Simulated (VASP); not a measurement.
Wanted: the native input for a VASP 6.6.1 run.

- Task: single point
- Functional: PBE
- Dispersion: D3(BJ)
- Potentials or basis: VASP PAW PBE potentials, release 64 (Se, In_d)
- Cutoff: 400 eV
- k mesh: 12 × 12 × 1
- Occupations: gaussian, width 0.04 eV
- Spin: no spin polarisation
- Dipole correction: yes
- Further INCAR settings: ALGO = Normal; EDIFF = 1e-06; NBANDS = 30; NELMDL = -8

The structure of In2Se3 lies in POSCAR:

```
In2Se3
1.0
    4.0442888210      0.0000000000      0.0000000000
   -2.0221444105      3.5024568593      0.0000000000
    0.0000000000      0.0000000000     27.7300000000
Se In
3 2
Direct
    0.0000000000      0.0000000000      0.4809681279
    0.6666666667      0.3333333333      0.6178838122
    0.0000000000      0.0000000000      0.7264168645
    0.6666666667      0.3333333333      0.5267627018
    0.3333333333      0.6666666667      0.6783134476
```

These files were run (other wordings do the same):

INCAR

```
SYSTEM = In2Se3
ALGO = Normal ; DIPOL = 0.5 0.5 0.606
EDIFF = 1E-6 ; ENCUT = 400
GGA = PE ; GGA_COMPAT = .FALSE.
IDIPOL = 3 ; ISIF = 2
ISMEAR = 0 ; IVDW = 12
LASPH = .TRUE. ; LCHARG = .TRUE.
LDIPOL = .TRUE. ; LELF = .TRUE.
LREAL = .FALSE. ; LVACPOTAV = .TRUE.
LVHAR = .TRUE. ; LWAVE = .FALSE.
NBANDS = 30 ; NELM = 120
NELMDL = -8 ; PREC = Accurate
SIGMA = 0.04
```

KPOINTS

```
k-points
0
G
  12 12 1
  0 0 0
```

Potentials or basis: VASP PAW PBE potentials, release 64 (Se, In_d).

Command:

```sh
$ cat potpaw_PBE.64/Se/POTCAR potpaw_PBE.64/In_d/POTCAR > POTCAR
$ mpirun -np 1 vasp_std > vasp.out
```

It gave:

- Largest force: 0.024 eV/Å
- Band gap on the k mesh: 0.84 eV (least direct gap 0.92 eV)
- Dispersion energy per atom: -0.253 eV

Caveat: spin-orbit coupling is left out, which moves the levels of the heavy elements.

Run time: 3.7 min on 1 thread of Intel Xeon 8481C (shared host), peak memory 0.46 GiB.
